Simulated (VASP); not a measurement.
# Tb4WO (P-6m2) in VASP: relaxation of cell and atoms with PBE

Aim: the relaxation of cell and atoms of Tb4WO with PBE.

Program: VASP 6.6.1. These are calculated values, not measurements. Logs are shortened: lines on timing, memory, paths and dates and some standing lists are left out, and cuts for length are marked.

## Step 1: The cell of the first run

The structure is hexagonal, space group P-6m2 (No. 187). The conventional cell has a = 5.368 Å, b = 5.368 Å, c = 6.391 Å, α = 90.00°, β = 90.00°, γ = 120.00°. Within 2.2 Å of Tb (site symmetry mm2) lie 1 O at 1.66 Å. Tb (site symmetry -6m2) has 2 W at 3.20 Å and 12 Tb at 4.17 Å within 4.2 Å. W (site symmetry -6m2) has 8 Tb at 2.69 to 3.20 Å and 3 O at 3.10 Å within 3.5 Å. Within 2.2 Å of O (site symmetry -6m2) lie 3 Tb at 1.66 Å.

The cell was generated, and may not be a known phase.

## Step 2: Relaxation of cell and atoms, PBE

File INCAR:

```
  PREC = Accurate
  ENCUT = 600
  EDIFF = 1E-7
  ISMEAR = 0
  SIGMA = 0.2
  LREAL = False
  LASPH = True
  NELM = 200
  ALGO = Normal
  ISIF = 3
  LWAVE = False
  LCHARG = False
  GGA = PE
  IBRION = 2
  NSW = 36
  EDIFFG = -0.08
  GGA_COMPAT = False
  NELMIN = 4
  LMAXMIX = 6
```

File KPOINTS:

```
Automatic mesh
0
Gamma
  4 4 3
```

File POSCAR:

```
Tb4WO
1.0
    5.3679947000      0.0000000000      0.0000000000
   -2.6839973500      4.6488197700      0.0000000000
    0.0000000000      0.0000000000      6.3908070200
Tb W O
4 1 1
Direct
    0.8219699100      0.1780300900      0.5000000000
    0.8219699100      0.6439398300      0.5000000000
    0.3560601700      0.1780300900      0.5000000000
    0.3333333300      0.6666666700      0.0000000000
    0.3333333300      0.6666666700      0.5000000000
    0.0000000000      0.0000000000      0.5000000000
```

Potentials or basis: VASP PAW PBE potentials, release 64 (Tb_3, W_sv, O), 4f in core.

On the command line:

```console
> cat potpaw_PBE.64/Tb_3/POTCAR potpaw_PBE.64/W_sv/POTCAR potpaw_PBE.64/O/POTCAR > POTCAR
> mpirun -np 1 vasp_std > vasp.out
```

OUTCAR:

```text
PREC = Accurate
   ENCUT = 600
   EDIFF = 1E-7
   ISMEAR = 0
   LREAL = False
   LASPH = True
   NELM = 200
   ISIF = 3
   GGA = PE
   IBRION = 2
   NSW = 36
   EDIFFG = -0.08
   NELMIN = 4

 ion  position               nearest neighbor table
   1  0.822  0.178  0.500-   6 1.66   2 2.50   3 2.50   5 2.69   5 2.69   2 2.87   3 2.87
   2  0.822  0.644  0.500-   6 1.66   3 2.50   1 2.50   5 2.69   5 2.69   3 2.87   1 2.87
   3  0.356  0.178  0.500-   6 1.66   2 2.50   1 2.50   5 2.69   5 2.69   2 2.87   1 2.87
   4  0.333  0.667  0.000-   5 3.20   5 3.20
   5  0.333  0.667  0.500-   1 2.69   3 2.69   3 2.69   1 2.69   2 2.69   2 2.69   4 3.20   4 3.20

   6  0.000  0.000  0.500-   2 1.66   3 1.66   1 1.66

  LATTYP: Found a hexagonal cell.
 ALAT       =     5.3679947000
 C/A-ratio  =     1.1905389959

  Lattice vectors:

 A1 = (   5.3679947000,   0.0000000000,   0.0000000000)
 A2 = (  -2.6839973500,   4.6488197700,   0.0000000000)
 A3 = (   0.0000000000,   0.0000000000,   6.3908070200)

Analysis of symmetry for initial positions (statically):
=====================================================================
 Subroutine PRICEL returns:
 Original cell was already a primitive cell.

 Routine SETGRP: Setting up the symmetry group for a
 hexagonal supercell.

 Subroutine GETGRP returns: Found 12 space group operations
 (whereof 12 operations were pure point group operations)
 out of a pool of 24 trial point group operations.

The static configuration has the point symmetry D_3h.

Analysis of symmetry for dynamics (positions and initial velocities):
=====================================================================
 Subroutine PRICEL returns:
 Original cell was already a primitive cell.

 Routine SETGRP: Setting up the symmetry group for a
 hexagonal supercell.

 Subroutine GETGRP returns: Found 12 space group operations
 (whereof 12 operations were pure point group operations)
 out of a pool of 24 trial point group operations.

The dynamic configuration has the point symmetry D_3h.

 Subroutine INISYM returns: Found 12 space group operations
 (whereof 12 operations are pure point group operations),
 and found     1 'primitive' translations

----------------------------------------------------------------------------------------

                                     Primitive cell

  volume of cell :     159.4816

  direct lattice vectors                    reciprocal lattice vectors
[... 60 lines left out ...]
   k-points           NKPTS =      8   k-points in BZ     NKDIM =      8   number of bands    NBANDS=     33
   number of dos      NEDOS =    301   number of ions     NIONS =      6
   total plane-waves  NPLWV = 124416
   dimension x,y,z NGX =    48 NGY =   48 NGZ =   54
   dimension x,y,z NGXF=    96 NGYF=   96 NGZF=  108
   ions per type =               4   1   1
   NGX,Y,Z   is equivalent  to a cutoff of  14.87, 14.87, 14.05 a.u.
   NGXF,Y,Z  is equivalent  to a cutoff of  29.73, 29.73, 28.09 a.u.
 SYSTEM =  unknown system
   PREC   = accura    normal or accurate (medium, high low for compatibility)
   ISTART =      0    job   : 0-new  1-cont  2-samecut
   ICHARG =      2    charge: 1-file 2-atom 10-const
   ISPIN  =      1    spin polarized calculation?
   LNONCOLLINEAR =      F non collinear calculations
   LSORBIT =      F    spin-orbit coupling
   LASPH  =      T    aspherical Exc in radial PAW
   ENCUT  =  600.0 eV  44.10 Ry    6.64 a.u.  10.72 10.72 12.76*2*pi/ulx,y,z
   NELM   =    200;   NELMIN=  4; NELMDL= -5     # of ELM steps
   EDIFF  = 0.1E-06   stopping-criterion for ELM
   LREAL  =      F    real-space projection
   EDIFFG = -.8E-01   stopping-criterion for IOM
   NSW    =     36    number of steps for IOM
   IBRION =      2    ionic relax: 0-MD 1-quasi-New 2-CG
   NFREE  =      1    steps in history (QN), initial steepest desc. (CG)
   ISIF   =      3    stress and relaxation
   ISYM   =      2    0-nonsym 1-usesym 2-fastsym
   POTIM  = 0.5000    time-step for ionic-motion
   TEBEG  =    0.0;   TEEND  =   0.0 temperature during run
   PSTRESS=    0.0 pullay stress
   NELECT =      56.0000    total number of electrons
   NUPDOWN=      -1.0000    fix difference up-down
   EMIN   =  10.00;   EMAX   =-10.00  energy-range for DOS
   EFERMI =   0.00;   METHOD = LEGACY
   ISMEAR =     0;   SIGMA  =   0.20  broadening in eV -4-tet -1-fermi 0-gaus
   EFERMI_NEDOS =   21; number of points for ismear=-14 and -15
   IALGO  =     38    algorithm
   IMIX   =      4    mixing-type and parameters
     AMIX     =   0.40;   BMIX     =  1.00
     AMIX_MAG =   1.60;   BMIX_MAG =  1.00
  volume/ion in A,a.u.               =      26.58       179.37
  Fermi-wavevector in a.u.,A,eV,Ry     =   1.154961  2.182560 18.149288  1.333935
  Thomas-Fermi vector in A             =   2.291593
   LORBIT       =      0    0 simple, 1 ext, 2 COOP (PROOUT), +10 PAW based schemes
   GGA     = PE    functional components
   LHFCALC =     F    Hartree Fock is set to
   AEXX    =    0.0000 exact exchange contribution
   IVDW    =     0    specifies the selected vdW correction
   LEPSILON=     F    determine dielectric tensor
   LRPA    =     F    only Hartree local field effects (RPA)
 conjugate gradient relaxation of ions
 non-spin polarized calculation
 Gauss-broadening in eV      SIGMA  =   0.20
  energy-cutoff  :      600.00
  volume of cell :      159.48
 maximum number of plane-waves:      5377
 NGX is ok and might be reduce to    48
   NGX = 21   NGY = 21   NGZ = 25

--------------------------------------- Ionic step        1  -------------------------------------------

 number of electron      56.0000005 magnetization

 Free energy of the ion-electron system (eV)
  ---------------------------------------------------
  ext. energy  EPLUGINS =         0.00000000
  ---------------------------------------------------
  free energy    TOTEN  =       -19.56634453 eV

  energy without entropy =      -19.43265747  energy(sigma->0) =      -19.49950100

 E-fermi :   3.3124     XC(G=0):  -9.5073

 val. band max:        3.3035347047   @ k =   0.5000   0.0000   0.3333
 cond. band min:       3.3236304138   @ k =   0.2500   0.2500   0.0000
 fundamental gap:      0.0200957091
 Fermi energy:         3.3123769407
[... 697 lines left out ...]
     32       0.8852      0.00000
     33       1.2787      0.00000

[... ionic steps 4 to 31 ...]

--------------------------------------- Ionic step       32  -------------------------------------------

 number of electron      55.9999997 magnetization

------------------------ aborting loop because EDIFF is reached ----------------------------------------
[... 75 lines left out ...]
--------------------------------------- Ionic step       34  -------------------------------------------

 number of electron      55.9999997 magnetization

 Free energy of the ion-electron system (eV)
  ---------------------------------------------------
  ext. energy  EPLUGINS =         0.00000000
  ---------------------------------------------------
  free energy    TOTEN  =       -36.10292823 eV

  energy without entropy =      -35.89918588  energy(sigma->0) =      -36.00105705

 E-fermi :   2.1345     XC(G=0):  -8.5603

 val. band max:        2.1269755621   @ k =   0.2500   0.2500   0.3333
 cond. band min:       2.1420234764   @ k =   0.0000   0.0000   0.3333
 fundamental gap:      0.0150479144
 Fermi energy:         2.1345294254
[... 319 lines left out ...]
  FREE ENERGIE OF THE ION-ELECTRON SYSTEM (eV)
  ---------------------------------------------------
  free  energy   TOTEN  =       -36.1029282306 eV

  energy  without entropy=      -35.8991858765  energy(sigma->0) =      -36.00105705

 reached required accuracy - stopping structural energy minimisation
```

CONTCAR:

```text
Tb4WO
   1.00000000000000
     6.8294338946609843    0.0000000000000000   -0.0000000000000000
    -3.4147169473304921    5.9144632328275497    0.0000000000000000
     0.0000000000000000    0.0000000000000000    5.2680984426966333
  Tb              W               O
     4     1     1
Direct
     0.8274172099350959    0.1725827899626547    0.5000000000000000
     0.8274172100373455    0.6548344300746911    0.5000000000000000
     0.3451655700275577    0.1725827899626547    0.5000000000000000
     0.3333333300000021    0.6666666699999979    0.0000000000000000
     0.3333333300000021    0.6666666699999979    0.5000000000000000
     0.0000000000000000    0.0000000000000000    0.5000000000000000

  0.00000000E+00  0.00000000E+00  0.00000000E+00
  0.00000000E+00  0.00000000E+00  0.00000000E+00
  0.00000000E+00  0.00000000E+00  0.00000000E+00
  0.00000000E+00  0.00000000E+00  0.00000000E+00
  0.00000000E+00  0.00000000E+00  0.00000000E+00
  0.00000000E+00  0.00000000E+00  0.00000000E+00
```

It took 25 min on 1 thread of Intel Xeon 6975P-C (Granite Rapids), shared host; peak memory 0.41 GiB.

Results:

* Free energy: -36.1029 eV
* Relaxed volume: 35.47 Å³/atom
* Relaxed cell: a = 6.829 Å, b = 6.829 Å, c = 5.268 Å, α = 90.00°, β = 90.00°, γ = 120.00°
* Space group after relaxing (to 0.1 Å): P-6m2 (No. 187)
* Pressure after relaxing: 0.0 GPa
* Largest force after relaxing: 0.038 eV/Å
* Band gap on the k mesh: zero (bands 28 and 29 overlap by 0.27 eV)

Forces in eV/Å, atoms in the order of the input:
```
Tb  -0.033  0.019  0.000
Tb   0.000 -0.038  0.000
Tb   0.033  0.019  0.000
Tb   0.000  0.000  0.000
W    0.000  0.000  0.000
O    0.000  0.000  0.000
```

Stress tensor (GPa, compression positive):
```
-0.04  0.00  0.00
 0.00 -0.04  0.00
 0.00  0.00  0.10
```

Final structure:
```xyz
6
Lattice="6.8294 0.0000 0.0000 -3.4147 5.9145 0.0000 0.0000 0.0000 5.2681" Properties=species:S:1:pos:R:3 pbc="T T T"
Tb    5.0615    1.0207    2.6340
Tb    3.4147    3.8730    2.6340
Tb    1.7680    1.0207    2.6340
Tb    0.0000    3.9430    0.0000
W     0.0000    3.9430    2.6340
O     0.0000    0.0000    2.6340
```

Levels at points of the mesh, in eV from the Fermi level:
```tsv
k point	band 26	band 27	band 28	band 29	band 30	band 31
(0.00, 0.00, 0.00)	-1.46	-1.15	0.04	0.90	0.90	1.09
(0.50, 0.00, 0.00)	-0.72	-0.59	-0.31	-0.22	0.16	0.56
```

Caveat: the volume moved by over 15 % at a fixed basis, so the end points are rough; spin-orbit coupling is left out, which moves the levels of the heavy elements; the 4f electrons are frozen in the core, so they carry no moment and show no levels; the run has no spin polarisation; the relaxation stopped at a loose force limit of 0.08 eV/Å, so its end isn't a converged minimum.
